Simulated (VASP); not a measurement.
# EuBe4 (Pm-3m) in VASP: further runs

EuBe4 is run at these levels: PBE; tasks: relaxation of cell and atoms, single point.

Program: VASP 6.6.1. These are calculated values, not measurements. Logs are shortened: lines on timing, memory, paths and dates and some standing lists are left out, and cuts for length are marked.

## Step 1: The cell of the first run

The structure is cubic, space group Pm-3m (No. 221). Conventional cell: a = 4.094 Å, b = 4.094 Å, c = 4.094 Å, α = 90.00°, β = 90.00°, γ = 90.00°. Eu (site symmetry m-3m) has 20 Be at 2.90 to 3.55 Å within 3.8 Å. Be (site symmetry 4/mmm) has 2 Be at 2.05 Å within 2.7 Å. Within 2.7 Å of Be (site symmetry m-3m) lie 6 Be at 2.05 Å.

## Step 2: Relaxation of cell and atoms, PBE, collinear spin, ferromagnetic start

The input, INCAR:

```
SYSTEM = EuBe4
ALGO = Normal
EDIFF = 1E-6
EDIFFG = -0.01
ENCUT = 600
GGA = PE
IBRION = 2
ISIF = 3
ISMEAR = 0
ISPIN = 2
LASPH = .True.
LCHARG = .False.
LMAXMIX = 6
LORBIT = 11
LREAL = .False.
LWAVE = .False.
MAGMOM = 7.23 0 0 0 0
NELM = 150
NSW = 100
PREC = Accurate
SIGMA = 0.1
```

The input, KPOINTS:

```
k-points
0
Gamma
  10 10 10
  0 0 0
```

The input, POSCAR:

```
EuBe4
1.0
    4.0944692230      0.0000000000      0.0000000000
    0.0000000000      4.0944692230      0.0000000000
    0.0000000000      0.0000000000      4.0944692230
Eu Be
1 4
Direct
    0.0000000000      0.0000000000      0.0000000000
    0.0000000000      0.5000000000      0.5000000000
    0.5000000000      0.0000000000      0.5000000000
    0.5000000000      0.5000000000      0.0000000000
    0.5000000000      0.5000000000      0.5000000000
```

Potentials or basis: VASP PAW PBE potentials, release 64 (Eu, Be).

On the command line:

```bash
> cat potpaw_PBE.64/Eu/POTCAR potpaw_PBE.64/Be/POTCAR > POTCAR
> mpirun -np 1 vasp_std > vasp.out
```

OUTCAR:

```text
SYSTEM = EuBe4
   EDIFF = 1E-6
   EDIFFG = -0.01
   ENCUT = 600
   GGA = PE
   IBRION = 2
   ISIF = 3
   ISMEAR = 0
   ISPIN = 2
   LASPH = .True.
   LORBIT = 11
   LREAL = .False.
   NELM = 150
   NSW = 100
   PREC = Accurate

 ion  position               nearest neighbor table
   1  0.000  0.000  0.000-   2 2.90   3 2.90   4 2.90   2 2.90   3 2.90   2 2.90   4 2.90   2 2.90
                             3 2.90   4 2.90   3 2.90   4 2.90
   2  0.000  0.500  0.500-   5 2.05   5 2.05   1 2.90   1 2.90   1 2.90   1 2.90
   3  0.500  0.000  0.500-   5 2.05   5 2.05   1 2.90   1 2.90   1 2.90   1 2.90
   4  0.500  0.500  0.000-   5 2.05   5 2.05   1 2.90   1 2.90   1 2.90   1 2.90
   5  0.500  0.500  0.500-   2 2.05   3 2.05   4 2.05   4 2.05   3 2.05   2 2.05

  LATTYP: Found a simple cubic cell.
 ALAT       =     4.0944692230

  Lattice vectors:

 A1 = (   4.0944692230,   0.0000000000,   0.0000000000)
 A2 = (   0.0000000000,   4.0944692230,   0.0000000000)
 A3 = (   0.0000000000,   0.0000000000,   4.0944692230)

Analysis of symmetry for initial positions (statically):
=====================================================================
 Subroutine PRICEL returns:
 Original cell was already a primitive cell.

 Routine SETGRP: Setting up the symmetry group for a
 simple cubic supercell.

 Subroutine GETGRP returns: Found 48 space group operations
 (whereof 48 operations were pure point group operations)
 out of a pool of 48 trial point group operations.

The static configuration has the point symmetry O_h .

Analysis of symmetry for dynamics (positions and initial velocities):
=====================================================================
 Subroutine PRICEL returns:
 Original cell was already a primitive cell.

 Routine SETGRP: Setting up the symmetry group for a
 simple cubic supercell.

 Subroutine GETGRP returns: Found 48 space group operations
 (whereof 48 operations were pure point group operations)
 out of a pool of 48 trial point group operations.

The dynamic configuration has the point symmetry O_h .

Analysis of structural, dynamic, and magnetic symmetry:
=====================================================================
 Subroutine PRICEL returns:
 Original cell was already a primitive cell.

 Routine SETGRP: Setting up the symmetry group for a
 simple cubic supercell.

 Subroutine GETGRP returns: Found 48 space group operations
 (whereof 48 operations were pure point group operations)
 out of a pool of 48 trial point group operations.

The overall configuration has the point symmetry O_h .

 Subroutine INISYM returns: Found 48 space group operations
 (whereof 48 operations are pure point group operations),
 and found     1 'primitive' translations

----------------------------------------------------------------------------------------

                                     Primitive cell

  volume of cell :      68.6425

  direct lattice vectors                    reciprocal lattice vectors
     4.094469223  0.000000000  0.000000000     0.244231901  0.000000000  0.000000000
     0.000000000  4.094469223  0.000000000     0.000000000  0.244231901  0.000000000
     0.000000000  0.000000000  4.094469223     0.000000000  0.000000000  0.244231901

  length of vectors
     4.094469223  4.094469223  4.094469223     0.244231901  0.244231901  0.244231901

  position of ions in fractional coordinates (direct lattice)
     0.000000000  0.000000000  0.000000000
     0.000000000  0.500000000  0.500000000
     0.500000000  0.000000000  0.500000000
     0.500000000  0.500000000  0.000000000
     0.500000000  0.500000000  0.500000000

  ion indices of the primitive-cell ions
   primitive index   ion index
                 1           1
                 2           2
                 3           3
                 4           4
[... 30 lines left out ...]
  0.000000  0.000000  0.000000      1.000000
  0.100000  0.000000  0.000000      6.000000
  0.200000  0.000000  0.000000      6.000000
  0.300000  0.000000  0.000000      6.000000
  0.400000  0.000000  0.000000      6.000000
  0.500000  0.000000  0.000000      3.000000
[... 16 lines left out ...]
  0.200000  0.100000  0.100000     24.000000
  0.300000  0.100000  0.100000     24.000000
 [... further k-points ...]
   k-points           NKPTS =     56   k-points in BZ     NKDIM =     56   number of bands    NBANDS=     20
   number of dos      NEDOS =    301   number of ions     NIONS =      5
   total plane-waves  NPLWV =  46656
   dimension x,y,z NGX =    36 NGY =   36 NGZ =   36
   dimension x,y,z NGXF=    72 NGYF=   72 NGZF=   72
   ions per type =               1   4
   NGX,Y,Z   is equivalent  to a cutoff of  14.62, 14.62, 14.62 a.u.
   NGXF,Y,Z  is equivalent  to a cutoff of  29.23, 29.23, 29.23 a.u.
 SYSTEM =  EuBe4
   PREC   = accura    normal or accurate (medium, high low for compatibility)
   ISTART =      0    job   : 0-new  1-cont  2-samecut
   ICHARG =      2    charge: 1-file 2-atom 10-const
   ISPIN  =      2    spin polarized calculation?
   LNONCOLLINEAR =      F non collinear calculations
   LSORBIT =      F    spin-orbit coupling
   LASPH  =      T    aspherical Exc in radial PAW
   ENCUT  =  600.0 eV  44.10 Ry    6.64 a.u.   8.18  8.18  8.18*2*pi/ulx,y,z
   NELM   =    150;   NELMIN=  2; NELMDL= -5     # of ELM steps
   EDIFF  = 0.1E-05   stopping-criterion for ELM
   LREAL  =      F    real-space projection
   EDIFFG = -.1E-01   stopping-criterion for IOM
   NSW    =    100    number of steps for IOM
   IBRION =      2    ionic relax: 0-MD 1-quasi-New 2-CG
   NFREE  =      1    steps in history (QN), initial steepest desc. (CG)
   ISIF   =      3    stress and relaxation
   ISYM   =      2    0-nonsym 1-usesym 2-fastsym
   POTIM  = 0.5000    time-step for ionic-motion
   TEBEG  =    0.0;   TEEND  =   0.0 temperature during run
   PSTRESS=    0.0 pullay stress
   NELECT =      25.0000    total number of electrons
   NUPDOWN=      -1.0000    fix difference up-down
   EMIN   =  10.00;   EMAX   =-10.00  energy-range for DOS
   EFERMI =   0.00;   METHOD = LEGACY
   ISMEAR =     0;   SIGMA  =   0.10  broadening in eV -4-tet -1-fermi 0-gaus
   EFERMI_NEDOS =   21; number of points for ismear=-14 and -15
   IALGO  =     38    algorithm
   IMIX   =      4    mixing-type and parameters
     AMIX     =   0.40;   BMIX     =  1.00
     AMIX_MAG =   1.60;   BMIX_MAG =  1.00
  volume/ion in A,a.u.               =      13.73        92.64
  Fermi-wavevector in a.u.,A,eV,Ry     =   1.169115  2.209307 18.596849  1.366830
  Thomas-Fermi vector in A             =   2.305592
   LORBIT       =     11    0 simple, 1 ext, 2 COOP (PROOUT), +10 PAW based schemes
   GGA     = PE    functional components
   LHFCALC =     F    Hartree Fock is set to
   AEXX    =    0.0000 exact exchange contribution
   IVDW    =     0    specifies the selected vdW correction
   LEPSILON=     F    determine dielectric tensor
   LRPA    =     F    only Hartree local field effects (RPA)
 conjugate gradient relaxation of ions
 spin polarized calculation
 Gauss-broadening in eV      SIGMA  =   0.10
  energy-cutoff  :      600.00
  volume of cell :       68.64
 maximum number of plane-waves:      2320
 NGX is ok and might be reduce to    36
   NGX = 17   NGY = 17   NGZ = 17

 number of electron      25.0000002 magnetization       7.1742930

 Free energy of the ion-electron system (eV)
  ---------------------------------------------------
  ext. energy  EPLUGINS =         0.00000000
  ---------------------------------------------------
  free energy    TOTEN  =       -24.93053844 eV

  energy without entropy =      -24.90936819  energy(sigma->0) =      -24.91995332

 E-fermi :   3.9173     XC(G=0): -10.1409

 val. band max:        3.9163279555   @ k =   0.2000   0.1000   0.1000
 cond. band min:       3.9226374565   @ k =   0.3000   0.1000   0.1000
 fundamental gap:      0.0063095010
 Fermi energy:         3.9172530627

 spin component 1

 k-point     1 :       0.0000    0.0000    0.0000
  band No.  band energies     occupation
      1     -36.9087      1.00000
      2     -15.5950      1.00000
      3     -15.5950      1.00000
      4     -15.5950      1.00000
      5      -3.9604      1.00000
      6       1.9264      1.00000
[... 541 lines left out ...]
     19       6.4482      0.00000
     20       7.5309      0.00000

 [... further k-points ...]

 spin component 2

 k-point     1 :       0.0000    0.0000    0.0000
  band No.  band energies     occupation
      1     -33.8949      1.00000
      2     -13.4136      1.00000
      3     -13.4136      1.00000
      4     -13.4136      1.00000
      5      -3.7227      1.00000
      6       2.1194      1.00000
[... 541 lines left out ...]
     19       8.5906      0.00000
     20       8.6358      0.00000

 [... further k-points ...]

------------------------ aborting loop because EDIFF is reached ----------------------------------------

  FORCE on cell =-STRESS in cart. coord.  units (eV):
  Direction    XX          YY          ZZ          XY          YZ          ZX
  --------------------------------------------------------------------------------------
  -------------------------------------------------------------------------------------
  Total       -0.0142261     -0.0142261     -0.0142261      0.0000000      0.0000000      0.0000000
  in kB       -0.3320496     -0.3320496     -0.3320496      0.0000000      0.0000000      0.0000000
  external PRESSURE =      -0.3320496 kB  Pullay stress =       0.0000000 kB

 VOLUME and BASIS-vectors are now :
 -----------------------------------------------------------------------------
  energy-cutoff  :      600.00
  volume of cell :       68.64
      direct lattice vectors                 reciprocal lattice vectors
     4.094469223  0.000000000  0.000000000     0.244231901  0.000000000  0.000000000
     0.000000000  4.094469223  0.000000000     0.000000000  0.244231901  0.000000000
     0.000000000  0.000000000  4.094469223     0.000000000  0.000000000  0.244231901

 POSITION                                       TOTAL-FORCE (eV/Angst)
 -----------------------------------------------------------------------------------
      0.00000      0.00000      0.00000         0.000000      0.000000      0.000000
      0.00000      2.04723      2.04723         0.000000      0.000000      0.000000
      2.04723      0.00000      2.04723         0.000000      0.000000      0.000000
      2.04723      2.04723      0.00000         0.000000      0.000000      0.000000
      2.04723      2.04723      2.04723         0.000000      0.000000      0.000000
 -----------------------------------------------------------------------------------
    total drift:                                0.000000     -0.000000     -0.000000

  FREE ENERGIE OF THE ION-ELECTRON SYSTEM (eV)
  ---------------------------------------------------
  free  energy   TOTEN  =       -24.9305384443 eV

  energy  without entropy=      -24.9093681929  energy(sigma->0) =      -24.91995332

 reached required accuracy - stopping structural energy minimisation

 total charge

# of ion       s       p       d       f       tot
--------------------------------------------------
    1        2.049   5.738   0.547   6.448  14.782
    2        0.432   0.523   0.000   0.000   0.955
    3        0.432   0.523   0.000   0.000   0.955
    4        0.432   0.523   0.000   0.000   0.955
    5        0.445   0.810   0.000   0.000   1.255
--------------------------------------------------
tot          3.788   8.118   0.547   6.448  18.901

 magnetization (x)

# of ion       s       p       d       f       tot
--------------------------------------------------
    1       -0.009  -0.087   0.153   6.424   6.481
    2        0.003   0.037   0.000   0.000   0.040
    3        0.003   0.037   0.000   0.000   0.040
    4        0.003   0.037   0.000   0.000   0.040
    5       -0.012  -0.049   0.000   0.000  -0.061
--------------------------------------------------
tot         -0.013  -0.025   0.153   6.424   6.540
```

Wall time 9.4 min (1 thread of Intel Xeon Platinum 8259CL at 2.50GHz (Skylake/Cascade Lake), shared host); peak memory 0.37 GiB.

What came out:

* Free energy: -24.9305 eV
* Pressure after relaxing: 0.0 GPa
* Net moment: 7.17 μB per cell
* Site moments: Eu +6.48; Be +0.04, -0.06 μB
* Valence electrons inside the program's atomic spheres: Eu 14.78; Be 0.95, 1.25

Final structure:
```
CELL_PARAMETERS angstrom
4.09447 0.00000 0.00000
0.00000 4.09447 0.00000
0.00000 0.00000 4.09447
ATOMIC_POSITIONS crystal
Eu 0.00000 0.00000 0.00000
Be 0.00000 0.50000 0.50000
Be 0.50000 0.00000 0.50000
Be 0.50000 0.50000 0.00000
Be 0.50000 0.50000 0.50000
```

Caveat: the relaxation stopped at its first step, so nothing moved; spin-orbit coupling is left out, which moves the levels of the heavy elements; without U or exact exchange the f levels are misplaced, which can close gaps and shift moments and volumes. The state reached can hang on the start; a lower one may exist.

(Continued in part 2 of 2.)
